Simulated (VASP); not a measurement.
# BSO (P1) in VASP: single point with r2SCAN

Aim: the single point of BSO with r2SCAN.

Everything below comes from runs of VASP 6.6.1. Logs are shortened: lines on timing, memory, paths and dates and some standing lists are left out, and cuts for length are marked.

### 1 The cell of the first run

The typed cell holds 6 atoms: a = 3.286 Å, b = 3.171 Å, c = 5.638 Å, α = 92.10°, β = 89.18°, γ = 90.29°.

### 2 Single point, r2SCAN

POSCAR reads:

```
BSO
1.0
    3.2862214800     -0.0080228900      0.0232314400
   -0.0080228900      3.1706221000     -0.0584794600
    0.0405923300     -0.1021798500      5.6370994300
B S O
2 2 2
Direct
    0.2451170000      0.2585870000      0.1948640000
    0.7541040000      0.7705460000      0.8353180000
    0.2754940000      0.2529860000      0.6361160000
    0.7566630000      0.7509040000      0.3634940000
    0.7589200000      0.2498360000      0.9951360000
    0.2183630000      0.7540510000      0.0290020000
```

INCAR.step1 reads:

```
SYSTEM = BSO
PREC     = Accurate       ! precision mode
ENCUT    = 660            ! plane-wave cutoff, eV
ISMEAR   = -1             ! smearing method
SIGMA    = 0.1            ! smearing width, eV
LREAL    = .False.        ! projectors in reciprocal space
LASPH    = .True.         ! aspherical terms in the spheres
NELM     = 120            ! most SCF steps
NBANDS   = 24             ! bands
GGA      = PE             ! functional
ALGO     = Normal         ! electronic algorithm
EDIFF    = 1E-5           ! SCF threshold, eV
LWAVE    = .True.         ! write WAVECAR
LCHARG   = .False.        ! write CHGCAR
GGA_COMPAT= .False.
```

INCAR.step2 reads:

```
SYSTEM = BSO
PREC     = Accurate       ! precision mode
ENCUT    = 660            ! plane-wave cutoff, eV
EDIFF    = 1E-6           ! SCF threshold, eV
ISMEAR   = -1             ! smearing method
SIGMA    = 0.1            ! smearing width, eV
LREAL    = .False.        ! projectors in reciprocal space
LASPH    = .True.         ! aspherical terms in the spheres
NELM     = 120            ! most SCF steps
ALGO     = Normal         ! electronic algorithm
ISIF     = 2              ! what is computed and relaxed
LWAVE    = .False.        ! write WAVECAR
LCHARG   = .False.        ! write CHGCAR
METAGGA  = R2SCAN         ! meta-GGA
LMIXTAU  = .True.       
NBANDS   = 24             ! bands
ISTART   = 1            
GGA_COMPAT= .False.
```

KPOINTS reads:

```
Automatic mesh
0
Gamma
  6 6 3
  0.5 0 0.5
```

Potentials or basis: VASP PAW PBE potentials, release 64 (B, S, O).

Run with:

```
$ cat potpaw_PBE.64/B/POTCAR potpaw_PBE.64/S/POTCAR potpaw_PBE.64/O/POTCAR > POTCAR
$ cp INCAR.step1 INCAR
$ mpirun -np 1 vasp_std > vasp.out
$ cp INCAR.step2 INCAR
$ mpirun -np 1 vasp_std > vasp.out
```

OUTCAR:

```text
SYSTEM = BSO
   PREC = Accurate
   ENCUT = 660
   EDIFF = 1E-6
   ISMEAR = -1
   LREAL = .False.
   LASPH = .True.
   NELM = 120
   ISIF = 2
   METAGGA = R2SCAN
   ISTART = 1

 ion  position               nearest neighbor table
   1  0.245  0.259  0.195-   6 1.83   6 1.86   5 1.97   5 2.02   4 2.41   4 2.47   4 2.47
   2  0.754  0.771  0.835-   5 1.74   6 1.89   5 1.91   6 2.06
   3  0.275  0.253  0.636-   4 2.68   4 2.73   4 2.77
   4  0.757  0.751  0.363-   1 2.41   1 2.47   1 2.47   3 2.68   3 2.73   3 2.77
   5  0.759  0.250  0.995-   2 1.74   2 1.91   1 1.97   1 2.02
   6  0.218  0.754  0.029-   1 1.83   1 1.86   2 1.89   2 2.06

  LATTYP: Found a triclinic cell.
 ALAT       =     5.6381715514
 B/A-ratio  =     0.5624467926
 C/A-ratio  =     0.5828686406
 COS(alpha) =     0.0051011174
 COS(beta)  =     0.0143114028
 COS(gamma) =     0.0365754022

  Lattice vectors:

 A1 = (   0.0405923300,  -0.1021798500,   5.6370994300)
 A2 = (   0.0080228900,  -3.1706221000,   0.0584794600)
 A3 = (   3.2862214800,  -0.0080228900,   0.0232314400)

Analysis of symmetry for initial positions (statically):
=====================================================================
 Subroutine PRICEL returns:
 Original cell was already a primitive cell.

 Routine SETGRP: Setting up the symmetry group for a
 triclinic supercell.

 Subroutine GETGRP returns: Found  1 space group operations
 (whereof  1 operations were pure point group operations)
 out of a pool of  2 trial point group operations.

The static configuration has the point symmetry C_1 .

Analysis of symmetry for dynamics (positions and initial velocities):
=====================================================================
 Subroutine PRICEL returns:
 Original cell was already a primitive cell.

 Routine SETGRP: Setting up the symmetry group for a
 triclinic supercell.

 Subroutine GETGRP returns: Found  1 space group operations
 (whereof  1 operations were pure point group operations)
 out of a pool of  2 trial point group operations.

The dynamic configuration has the point symmetry C_1 .

 Subroutine INISYM returns: Found  1 space group operations
 (whereof  1 operations are pure point group operations),
 and found     1 'primitive' translations

----------------------------------------------------------------------------------------

                                     Primitive cell

  volume of cell :      58.7121

  direct lattice vectors                    reciprocal lattice vectors
     3.286221480 -0.008022890  0.023231440     0.304318033  0.000729867 -0.002178142
    -0.008022890  3.170622100 -0.058479460     0.000729868  0.315502748  0.005713647
     0.040592330 -0.102179850  5.637099430    -0.001246574  0.003270028  0.177464447

  length of vectors
     3.286313388  3.171171505  5.638171551     0.304326703  0.315555324  0.177498949

  position of ions in fractional coordinates (direct lattice)
     0.245117000  0.258587000  0.194864000
     0.754104000  0.770546000  0.835318000
     0.275494000  0.252986000  0.636116000
     0.756663000  0.750904000  0.363494000
     0.758920000  0.249836000  0.995136000
     0.218363000  0.754051000  0.029002000

  ion indices of the primitive-cell ions
   primitive index   ion index
                 1           1
                 2           2
                 3           3
                 4           4
                 5           5
                 6           6

----------------------------------------------------------------------------------------

 KPOINTS: Automatic mesh

Automatic generation of k-mesh.
 Grid dimensions read from file:
 generate k-points for:    6    6    3

 Generating k-lattice:

  Cartesian coordinates                     Fractional coordinates (reciprocal lattice)
     0.050719672  0.000121645 -0.000363024     0.166666667  0.000000000 -0.000000000
     0.000121645  0.052583791  0.000952275    -0.000000000  0.166666667 -0.000000000
    -0.000415525  0.001090009  0.059154816     0.000000000  0.000000000  0.333333333

  Length of vectors
     0.050721117  0.052592554  0.059166316

  Shift w.r.t. Gamma in fractional coordinates (k-lattice)
     0.500000000  0.000000000  0.500000000

 Subroutine IBZKPT returns following result:
 ===========================================

 Found     54 irreducible k-points:

 Following reciprocal coordinates:
            Coordinates               Weight
  0.083333 -0.000000  0.166667      2.000000
  0.250000  0.000000  0.166667      2.000000
  0.416667  0.000000  0.166667      2.000000
 -0.416667 -0.000000  0.166667      2.000000
 -0.250000 -0.000000  0.166667      2.000000
 -0.083333 -0.000000  0.166667      2.000000
[... 16 lines left out ...]
 -0.250000  0.500000  0.166667      2.000000
 -0.083333  0.500000  0.166667      2.000000
 [... further k-points ...]
   k-points           NKPTS =     54   k-points in BZ     NKDIM =     54   number of bands    NBANDS=     24
   number of dos      NEDOS =    301   number of ions     NIONS =      6
   total plane-waves  NPLWV =  37632
   dimension x,y,z NGX =    28 NGY =   28 NGZ =   48
   dimension x,y,z NGXF=    56 NGYF=   56 NGZF=   96
   ions per type =               2   2   2
   NGX,Y,Z   is equivalent  to a cutoff of  14.16, 14.68, 14.15 a.u.
   NGXF,Y,Z  is equivalent  to a cutoff of  28.33, 29.36, 28.31 a.u.
 SYSTEM =  BSO
   PREC   = accura    normal or accurate (medium, high low for compatibility)
   ISTART =      1    job   : 0-new  1-cont  2-samecut
   ICHARG =      0    charge: 1-file 2-atom 10-const
   ISPIN  =      1    spin polarized calculation?
   LNONCOLLINEAR =      F non collinear calculations
   LSORBIT =      F    spin-orbit coupling
   LASPH  =      T    aspherical Exc in radial PAW
   ENCUT  =  660.0 eV  48.51 Ry    6.96 a.u.   6.88  6.64 11.81*2*pi/ulx,y,z
   NELM   =    120;   NELMIN=  2; NELMDL=  0     # of ELM steps
   EDIFF  = 0.1E-05   stopping-criterion for ELM
   LREAL  =      F    real-space projection
   EDIFFG = 0.1E-04   stopping-criterion for IOM
   NSW    =      0    number of steps for IOM
   IBRION =     -1    ionic relax: 0-MD 1-quasi-New 2-CG
   NFREE  =      0    steps in history (QN), initial steepest desc. (CG)
   ISIF   =      2    stress and relaxation
   ISYM   =      2    0-nonsym 1-usesym 2-fastsym
   POTIM  = 0.5000    time-step for ionic-motion
   TEBEG  =    0.0;   TEEND  =   0.0 temperature during run
   PSTRESS=    0.0 pullay stress
   NELECT =      30.0000    total number of electrons
   NUPDOWN=      -1.0000    fix difference up-down
   EMIN   =  10.00;   EMAX   =-10.00  energy-range for DOS
   EFERMI =   0.00;   METHOD = LEGACY
   ISMEAR =    -1;   SIGMA  =   0.10  broadening in eV -4-tet -1-fermi 0-gaus
   EFERMI_NEDOS =   21; number of points for ismear=-14 and -15
   IALGO  =     38    algorithm
   IMIX   =      4    mixing-type and parameters
     AMIX     =   0.40;   BMIX     =  1.00
     AMIX_MAG =   1.60;   BMIX_MAG =  1.00
  volume/ion in A,a.u.               =       9.79        66.03
  Fermi-wavevector in a.u.,A,eV,Ry     =   1.308799  2.473271 23.306151  1.712954
  Thomas-Fermi vector in A             =   2.439441
   LORBIT       =      0    0 simple, 1 ext, 2 COOP (PROOUT), +10 PAW based schemes
   METAGGA = R2SCAN    functional components
   LHFCALC =     F    Hartree Fock is set to
   AEXX    =    0.0000 exact exchange contribution
   IVDW    =     0    specifies the selected vdW correction
   LEPSILON=     F    determine dielectric tensor
   LRPA    =     F    only Hartree local field effects (RPA)
 non-spin polarized calculation
  energy-cutoff  :      660.00
  volume of cell :       58.71
 maximum number of plane-waves:      2275
   NGX = 13   NGY = 13   NGZ = 23

 number of electron      29.9999996 magnetization

 Free energy of the ion-electron system (eV)
  ---------------------------------------------------
  ext. energy  EPLUGINS =         0.00000000
  ---------------------------------------------------
  free energy    TOTEN  =       -36.59272476 eV

  energy without entropy =      -36.48611809  energy(sigma->0) =      -36.53942143

 E-fermi :   7.3489     XC(G=0): -12.5581

 val. band max:        7.3407773877   @ k =   0.4167   0.5000   0.5000
 cond. band min:       7.3642237855   @ k =  -0.2500   0.3333   0.1667
 fundamental gap:      0.0234463978
 Fermi energy:         7.3488612083

 k-point     1 :       0.0833   -0.0000    0.1667
  band No.  band energies     occupation
      1     -15.3657      2.00000
      2     -11.0943      2.00000
      3      -9.0941      2.00000
      4      -6.0564      2.00000
      5      -0.5518      2.00000
      6      -0.2979      2.00000
[... 16 lines left out ...]
     23      14.2734      0.00000
     24      14.8249      0.00000

 k-point     2 :       0.2500    0.0000    0.1667
  band No.  band energies     occupation
      1     -14.9139      2.00000
      2     -11.7265      2.00000
      3      -8.5081      2.00000
      4      -5.9859      2.00000
      5      -1.5150      2.00000
      6       0.1175      2.00000
[... 16 lines left out ...]
     23      14.2034      0.00000
     24      14.8021      0.00000

 k-point     3 :       0.4167    0.0000    0.1667
  band No.  band energies     occupation
      1     -14.1338      2.00000
      2     -12.7053      2.00000
      3      -7.4470      2.00000
      4      -6.3684      2.00000
      5      -1.9659      2.00000
      6      -1.0207      2.00000
[... 16 lines left out ...]
     23      14.0886      0.00000
     24      14.5776      0.00000
[... 514 lines left out ...]
 k-point    23 :      -0.2500    0.5000    0.1667
  band No.  band energies     occupation
      1     -13.2689      2.00000
      2     -13.0760      2.00000
      3      -6.3153      2.00000
      4      -6.1196      2.00000
      5      -2.3041      2.00000
      6      -2.1086      2.00000
[... 16 lines left out ...]
     23      15.3578      0.00000
     24      16.0425      0.00000

 k-point    24 :      -0.0833    0.5000    0.1667
  band No.  band energies     occupation
      1     -13.4697      2.00000
      2     -13.2344      2.00000
      3      -6.6414      2.00000
      4      -6.3952      2.00000
      5      -2.1469      2.00000
      6      -1.7146      2.00000
[... 16 lines left out ...]
     23      15.1304      0.00000
     24      15.7696      0.00000

 [... further k-points ...]
[... 5 lines left out ...]
  --------------------------------------------------------------------------------------
  -------------------------------------------------------------------------------------
  Total        1.6305926     -6.2212235     -2.0570189     -0.1768150     -2.2589863      0.4724381
  in kB       44.4968011   -169.7692843    -56.1334310     -4.8250562    -61.6448644     12.8922345
  external PRESSURE =     -60.4686381 kB  Pullay stress =       0.0000000 kB

 VOLUME and BASIS-vectors are now :
 -----------------------------------------------------------------------------
  energy-cutoff  :      660.00
  volume of cell :       58.71
      direct lattice vectors                 reciprocal lattice vectors
     3.286221480 -0.008022890  0.023231440     0.304318033  0.000729867 -0.002178142
    -0.008022890  3.170622100 -0.058479460     0.000729868  0.315502748  0.005713647
     0.040592330 -0.102179850  5.637099430    -0.001246574  0.003270028  0.177464447

 POSITION                                       TOTAL-FORCE (eV/Angst)
 -----------------------------------------------------------------------------------
      0.81134      0.79800      1.08904        -0.615807      0.133512     -3.193406
      2.50588      2.35171      4.68123         0.596394      0.680772      3.608103
      0.92913      0.73491      3.57745         0.803164     -0.436433     -1.609056
      2.49529      2.33762      2.02272        -0.269405     -0.022954      1.789742
      2.53237      0.68436      5.61270        -1.225054     -0.749057     -1.580513
      0.71272      2.38610      0.12446         0.710708      0.394159      0.985130
 -----------------------------------------------------------------------------------
    total drift:                               -0.000369      0.000088      0.000331

  FREE ENERGIE OF THE ION-ELECTRON SYSTEM (eV)
  ---------------------------------------------------
  free  energy   TOTEN  =       -36.5927247644 eV

  energy  without entropy=      -36.4861180894  energy(sigma->0) =      -36.53942143
```

Run time: 10 min. Hardware: 1 thread of Intel Xeon 8481C, shared host; peak memory 0.25 GiB.

Results:

```yaml
Free_energy: -36.5927 eV
Pressure: -6.0 GPa
Largest_force: 3.720 eV/Å
Band_gap_on_the_k_mesh: zero (bands 15 and 16 overlap by 1.53 eV)
```

Forces on the atoms (eV/Å):
```
B   -0.616  0.134 -3.193
B    0.596  0.681  3.608
S    0.803 -0.436 -1.609
S   -0.269 -0.023  1.790
O   -1.225 -0.749 -1.581
O    0.711  0.394  0.985
```

Caveat: the k points lie up to 0.37 Å⁻¹ apart, too coarse for converged energies and pressures of a metal; the PAW data sets were made with another functional, which shifts forces and pressure a little.

The gap in the log of VASP goes by the Fermi energy; the results here count the filled bands.